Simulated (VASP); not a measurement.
# BaTiO3 (Pm-3m) in VASP: single point with PBE

Aim: the single point of BaTiO3 with PBE.

Program: VASP 6.6.1. These are calculated values, not measurements. Logs are shortened: lines on timing, memory, paths and dates and some standing lists are left out, and cuts for length are marked.

## 1. The cell of the first run

Symmetry: Pm-3m, No. 221, cubic system. Conventional cell: a = 4.019 Å, b = 4.019 Å, c = 4.019 Å, α = 90.00°, β = 90.00°, γ = 90.00°. Within 3.7 Å of Ba (site symmetry m-3m) lie 12 O at 2.84 Å and 8 Ti at 3.48 Å. Ti (site symmetry m-3m) has 6 O at 2.01 Å within 2.7 Å. Within 2.7 Å of O (site symmetry 4/mmm) lie 2 Ti at 2.01 Å.

## 2. Single point, PBE

The input, INCAR:

```
SYSTEM = BaTiO3
  PREC = Accurate
  ENCUT = 600
  EDIFF = 1E-6
  ISMEAR = 0
  SIGMA = 0.02
  LREAL = .FALSE.
  LASPH = .TRUE.
  NELM = 120
  ALGO = Normal
  ISIF = 2
  LWAVE = .FALSE.
  LCHARG = .FALSE.
  GGA = PE
  NBANDS = 28
  GGA_COMPAT = .FALSE.
```

The input, KPOINTS:

```
regular mesh
0
G
  8 8 8
  0 0 0
```

The input, POSCAR:

```
BaTiO3
1.0
    4.0194531619      0.0000000000      0.0000000000
    0.0000000000      4.0194531619      0.0000000000
    0.0000000000      0.0000000000      4.0194531619
Ba Ti O
1 1 3
Direct
    0.0000000000      0.0000000000      0.0000000000
    0.5000000000      0.5000000000      0.5000000000
    0.5000000000      0.5000000000      0.0000000000
    0.0000000000      0.5000000000      0.5000000000
    0.5000000000      0.0000000000      0.5000000000
```

Potentials or basis: VASP PAW PBE potentials, release 64 (Ba_sv, Ti_sv, O).

Command:

```console
> cat potpaw_PBE.64/Ba_sv/POTCAR potpaw_PBE.64/Ti_sv/POTCAR potpaw_PBE.64/O/POTCAR > POTCAR
> mpirun -np 1 vasp_std > vasp.out
```

OUTCAR:

```text
SYSTEM = BaTiO3
   PREC = Accurate
   ENCUT = 600
   EDIFF = 1E-6
   ISMEAR = 0
   LREAL = .FALSE.
   LASPH = .TRUE.
   NELM = 120
   ISIF = 2
   GGA = PE

 ion  position               nearest neighbor table
   1  0.000  0.000  0.000-   3 2.84   4 2.84   5 2.84   4 2.84   5 2.84   3 2.84   4 2.84   4 2.84
                             3 2.84   5 2.84   5 2.84   3 2.84   2 3.48   2 3.48   2 3.48   2 3.48
   2  0.500  0.500  0.500-   3 2.01   4 2.01   5 2.01   3 2.01   5 2.01   4 2.01   1 3.48   1 3.48
                             1 3.48   1 3.48   1 3.48   1 3.48   1 3.48   1 3.48
   3  0.500  0.500  0.000-   2 2.01   2 2.01   1 2.84   1 2.84   1 2.84   1 2.84
   4  0.000  0.500  0.500-   2 2.01   2 2.01   1 2.84   1 2.84   1 2.84   1 2.84
   5  0.500  0.000  0.500-   2 2.01   2 2.01   1 2.84   1 2.84   1 2.84   1 2.84

  LATTYP: Found a simple cubic cell.
 ALAT       =     4.0194531619

  Lattice vectors:

 A1 = (   4.0194531619,   0.0000000000,   0.0000000000)
 A2 = (   0.0000000000,   4.0194531619,   0.0000000000)
 A3 = (   0.0000000000,   0.0000000000,   4.0194531619)

Analysis of symmetry for initial positions (statically):
=====================================================================
 Subroutine PRICEL returns:
 Original cell was already a primitive cell.

 Routine SETGRP: Setting up the symmetry group for a
 simple cubic supercell.

 Subroutine GETGRP returns: Found 48 space group operations
 (whereof 48 operations were pure point group operations)
 out of a pool of 48 trial point group operations.

The static configuration has the point symmetry O_h .

Analysis of symmetry for dynamics (positions and initial velocities):
=====================================================================
 Subroutine PRICEL returns:
 Original cell was already a primitive cell.

 Routine SETGRP: Setting up the symmetry group for a
 simple cubic supercell.

 Subroutine GETGRP returns: Found 48 space group operations
 (whereof 48 operations were pure point group operations)
 out of a pool of 48 trial point group operations.

The dynamic configuration has the point symmetry O_h .

 Subroutine INISYM returns: Found 48 space group operations
 (whereof 48 operations are pure point group operations),
 and found     1 'primitive' translations

----------------------------------------------------------------------------------------

                                     Primitive cell

  volume of cell :      64.9383

  direct lattice vectors                    reciprocal lattice vectors
     4.019453162  0.000000000  0.000000000     0.248790062  0.000000000  0.000000000
     0.000000000  4.019453162  0.000000000     0.000000000  0.248790062  0.000000000
     0.000000000  0.000000000  4.019453162     0.000000000  0.000000000  0.248790062

  length of vectors
     4.019453162  4.019453162  4.019453162     0.248790062  0.248790062  0.248790062

  position of ions in fractional coordinates (direct lattice)
     0.000000000  0.000000000  0.000000000
     0.500000000  0.500000000  0.500000000
     0.500000000  0.500000000  0.000000000
     0.000000000  0.500000000  0.500000000
     0.500000000  0.000000000  0.500000000

  ion indices of the primitive-cell ions
   primitive index   ion index
                 1           1
                 2           2
                 3           3
                 4           4
                 5           5

----------------------------------------------------------------------------------------

 KPOINTS: regular mesh

Automatic generation of k-mesh.
 Grid dimensions read from file:
 generate k-points for:    8    8    8

 Generating k-lattice:

  Cartesian coordinates                     Fractional coordinates (reciprocal lattice)
     0.031098758  0.000000000  0.000000000     0.125000000  0.000000000  0.000000000
     0.000000000  0.031098758  0.000000000     0.000000000  0.125000000  0.000000000
     0.000000000  0.000000000  0.031098758     0.000000000  0.000000000  0.125000000

  Length of vectors
     0.031098758  0.031098758  0.031098758

  Shift w.r.t. Gamma in fractional coordinates (k-lattice)
     0.000000000  0.000000000  0.000000000

 Subroutine IBZKPT returns following result:
 ===========================================

 Found     35 irreducible k-points:

 Following reciprocal coordinates:
            Coordinates               Weight
  0.000000  0.000000  0.000000      1.000000
  0.125000  0.000000  0.000000      6.000000
  0.250000  0.000000  0.000000      6.000000
  0.375000  0.000000  0.000000      6.000000
  0.500000  0.000000  0.000000      3.000000
  0.125000  0.125000  0.000000     12.000000
[... 16 lines left out ...]
  0.375000  0.375000  0.125000     24.000000
  0.500000  0.375000  0.125000     24.000000
 [... further k-points ...]
   k-points           NKPTS =     35   k-points in BZ     NKDIM =     35   number of bands    NBANDS=     28
   number of dos      NEDOS =    301   number of ions     NIONS =      5
   total plane-waves  NPLWV =  32768
   dimension x,y,z NGX =    32 NGY =   32 NGZ =   32
   dimension x,y,z NGXF=    64 NGYF=   64 NGZF=   64
   ions per type =               1   1   3
   NGX,Y,Z   is equivalent  to a cutoff of  13.24, 13.24, 13.24 a.u.
   NGXF,Y,Z  is equivalent  to a cutoff of  26.47, 26.47, 26.47 a.u.
 SYSTEM =  BaTiO3
   PREC   = accura    normal or accurate (medium, high low for compatibility)
   ISTART =      0    job   : 0-new  1-cont  2-samecut
   ICHARG =      2    charge: 1-file 2-atom 10-const
   ISPIN  =      1    spin polarized calculation?
   LNONCOLLINEAR =      F non collinear calculations
   LSORBIT =      F    spin-orbit coupling
   LASPH  =      T    aspherical Exc in radial PAW
   ENCUT  =  600.0 eV  44.10 Ry    6.64 a.u.   8.03  8.03  8.03*2*pi/ulx,y,z
   NELM   =    120;   NELMIN=  2; NELMDL= -5     # of ELM steps
   EDIFF  = 0.1E-05   stopping-criterion for ELM
   LREAL  =      F    real-space projection
   EDIFFG = 0.1E-04   stopping-criterion for IOM
   NSW    =      0    number of steps for IOM
   IBRION =     -1    ionic relax: 0-MD 1-quasi-New 2-CG
   NFREE  =      0    steps in history (QN), initial steepest desc. (CG)
   ISIF   =      2    stress and relaxation
   ISYM   =      2    0-nonsym 1-usesym 2-fastsym
   POTIM  = 0.5000    time-step for ionic-motion
   TEBEG  =    0.0;   TEEND  =   0.0 temperature during run
   PSTRESS=    0.0 pullay stress
   NELECT =      40.0000    total number of electrons
   NUPDOWN=      -1.0000    fix difference up-down
   EMIN   =  10.00;   EMAX   =-10.00  energy-range for DOS
   EFERMI =   0.00;   METHOD = LEGACY
   ISMEAR =     0;   SIGMA  =   0.02  broadening in eV -4-tet -1-fermi 0-gaus
   EFERMI_NEDOS =   21; number of points for ismear=-14 and -15
   IALGO  =     38    algorithm
   IMIX   =      4    mixing-type and parameters
     AMIX     =   0.40;   BMIX     =  1.00
     AMIX_MAG =   1.60;   BMIX_MAG =  1.00
  volume/ion in A,a.u.               =      12.99        87.65
  Fermi-wavevector in a.u.,A,eV,Ry     =   1.392925  2.632247 26.398584  1.940241
  Thomas-Fermi vector in A             =   2.516621
   LORBIT       =      0    0 simple, 1 ext, 2 COOP (PROOUT), +10 PAW based schemes
   GGA     = PE    functional components
   LHFCALC =     F    Hartree Fock is set to
   AEXX    =    0.0000 exact exchange contribution
   IVDW    =     0    specifies the selected vdW correction
   LEPSILON=     F    determine dielectric tensor
   LRPA    =     F    only Hartree local field effects (RPA)
 non-spin polarized calculation
 Gauss-broadening in eV      SIGMA  =   0.02
  energy-cutoff  :      600.00
  volume of cell :       64.94
 maximum number of plane-waves:      2216
   NGX = 17   NGY = 17   NGZ = 17

 number of electron      40.0000005 magnetization

 Free energy of the ion-electron system (eV)
  ---------------------------------------------------
  ext. energy  EPLUGINS =         0.00000000
  ---------------------------------------------------
  free energy    TOTEN  =       -39.98849548 eV

  energy without entropy =      -39.98849548  energy(sigma->0) =      -39.98849548

 E-fermi :   3.9795     XC(G=0): -11.1931

 val. band max:        3.7350276367   @ k =   0.5000   0.5000   0.5000
 cond. band min:       5.4552432310   @ k =   0.0000   0.0000   0.0000
 fundamental gap:      1.7202155944
 Fermi energy:         3.9794684155

 k-point     1 :       0.0000    0.0000    0.0000
  band No.  band energies     occupation
      1     -52.9558      2.00000
      2     -29.1603      2.00000
      3     -29.1603      2.00000
      4     -29.1603      2.00000
      5     -21.1069      2.00000
      6     -13.1290      2.00000
[... 20 lines left out ...]
     27       8.7726      0.00000
     28      10.9822      0.00000

 k-point     2 :       0.1250    0.0000    0.0000
  band No.  band energies     occupation
      1     -52.9557      2.00000
      2     -29.1675      2.00000
      3     -29.1600      2.00000
      4     -29.1600      2.00000
      5     -21.0909      2.00000
      6     -13.1345      2.00000
[... 20 lines left out ...]
     27       9.0759      0.00000
     28      11.3547      0.00000

 k-point     3 :       0.2500    0.0000    0.0000
  band No.  band energies     occupation
      1     -52.9553      2.00000
      2     -29.1848      2.00000
      3     -29.1594      2.00000
      4     -29.1594      2.00000
      5     -21.0519      2.00000
      6     -13.1912      2.00000
[... 20 lines left out ...]
     27       9.8736      0.00000
     28      12.0458      0.00000

 k-point     4 :       0.3750    0.0000    0.0000
  band No.  band energies     occupation
      1     -52.9550      2.00000
      2     -29.2021      2.00000
      3     -29.1587      2.00000
      4     -29.1587      2.00000
      5     -21.0121      2.00000
      6     -13.2877      2.00000
[... 20 lines left out ...]
     27      10.8128      0.00000
     28      11.9305      0.00000

 k-point     5 :       0.5000    0.0000    0.0000
  band No.  band energies     occupation
      1     -52.9549      2.00000
      2     -29.2092      2.00000
      3     -29.1584      2.00000
      4     -29.1584      2.00000
      5     -20.9954      2.00000
      6     -13.3341      2.00000
[... 20 lines left out ...]
     27      11.2648      0.00000
     28      11.8819      0.00000

 k-point     6 :       0.1250    0.1250    0.0000
  band No.  band energies     occupation
      1     -52.9555      2.00000
      2     -29.1674      2.00000
      3     -29.1670      2.00000
      4     -29.1597      2.00000
      5     -21.0757      2.00000
      6     -13.1269      2.00000
[... 463 lines left out ...]
      5     -20.9630      2.00000
      6     -13.0051      2.00000
[... 20 lines left out ...]
     27      11.7612      0.00000
     28      12.2109      0.00000

 k-point    22 :       0.5000    0.2500    0.1250
  band No.  band energies     occupation
      1     -52.9543      2.00000
      2     -29.2073      2.00000
      3     -29.1821      2.00000
      4     -29.1645      2.00000
      5     -20.9497      2.00000
      6     -13.0095      2.00000
[... 20 lines left out ...]
     27      12.0174      0.00000
     28      12.1701      0.00000

 k-point    23 :       0.3750    0.3750    0.1250
  band No.  band energies     occupation
      1     -52.9541      2.00000
      2     -29.1994      2.00000
      3     -29.1991      2.00000
      4     -29.1642      2.00000
      5     -20.9357      2.00000
      6     -12.8535      2.00000
[... 20 lines left out ...]
     27      11.9215      0.00000
     28      12.5413      0.00000

 k-point    24 :       0.5000    0.3750    0.1250
  band No.  band energies     occupation
      1     -52.9539      2.00000
      2     -29.2062      2.00000
      3     -29.1988      2.00000
      4     -29.1639      2.00000
      5     -20.9244      2.00000
      6     -12.7982      2.00000
[... 20 lines left out ...]
     27      11.8656      0.00000
     28      12.6595      0.00000

 [... further k-points ...]

------------------------ aborting loop because EDIFF is reached ----------------------------------------

  FORCE on cell =-STRESS in cart. coord.  units (eV):
  Direction    XX          YY          ZZ          XY          YZ          ZX
  --------------------------------------------------------------------------------------
  -------------------------------------------------------------------------------------
  Total        0.6182981      0.6182981      0.6182981      0.0000000      0.0000000      0.0000000
  in kB       15.2548367     15.2548367     15.2548367      0.0000000      0.0000000      0.0000000
  external PRESSURE =      15.2548367 kB  Pullay stress =       0.0000000 kB

 VOLUME and BASIS-vectors are now :
 -----------------------------------------------------------------------------
  energy-cutoff  :      600.00
  volume of cell :       64.94
      direct lattice vectors                 reciprocal lattice vectors
     4.019453162  0.000000000  0.000000000     0.248790062  0.000000000  0.000000000
     0.000000000  4.019453162  0.000000000     0.000000000  0.248790062  0.000000000
     0.000000000  0.000000000  4.019453162     0.000000000  0.000000000  0.248790062

 POSITION                                       TOTAL-FORCE (eV/Angst)
 -----------------------------------------------------------------------------------
      0.00000      0.00000      0.00000         0.000000      0.000000      0.000000
      2.00973      2.00973      2.00973         0.000000      0.000000      0.000000
      2.00973      2.00973      0.00000         0.000000      0.000000      0.000000
      0.00000      2.00973      2.00973         0.000000      0.000000      0.000000
      2.00973      0.00000      2.00973         0.000000      0.000000      0.000000
 -----------------------------------------------------------------------------------
    total drift:                                0.000000     -0.000000     -0.000000

  FREE ENERGIE OF THE ION-ELECTRON SYSTEM (eV)
  ---------------------------------------------------
  free  energy   TOTEN  =       -39.9884954806 eV

  energy  without entropy=      -39.9884954806  energy(sigma->0) =      -39.98849548
```

It took 68 s on 1 thread of Intel Xeon 8481C, shared host; peak memory 0.23 GiB.

Results:

* Free energy: -39.9885 eV
* Pressure: 1.5 GPa
* Band gap on the k mesh: 1.72 eV (least direct gap 1.88 eV)

Levels at points of the mesh, in eV from the valence-band top:
| k point | band 16 | band 17 | band 18 | band 19 | band 20 | band 21 | band 22 | band 23 | band 24 | band 25 |
| --- | --- | --- | --- | --- | --- | --- | --- | --- | --- | --- |
| (0.00, 0.00, 0.00) | -1.07 | -1.07 | -0.16 | -0.16 | -0.16 | 1.72 | 1.72 | 1.72 | 3.82 | 3.82 |
| (0.50, 0.00, 0.00) | -1.88 | -1.81 | -1.81 | -0.71 | -0.71 | 1.87 | 3.42 | 3.42 | 3.82 | 5.80 |
| (0.50, 0.50, 0.00) | -2.65 | -1.72 | -0.88 | -0.88 | -0.09 | 3.43 | 3.43 | 3.84 | 4.65 | 7.53 |
| (0.50, 0.50, 0.50) | -2.41 | -2.41 | 0.00 | 0.00 | 0.00 | 4.08 | 4.08 | 4.08 | 6.67 | 6.67 |

Caveat: spin-orbit coupling is left out, which moves the levels of the heavy elements.
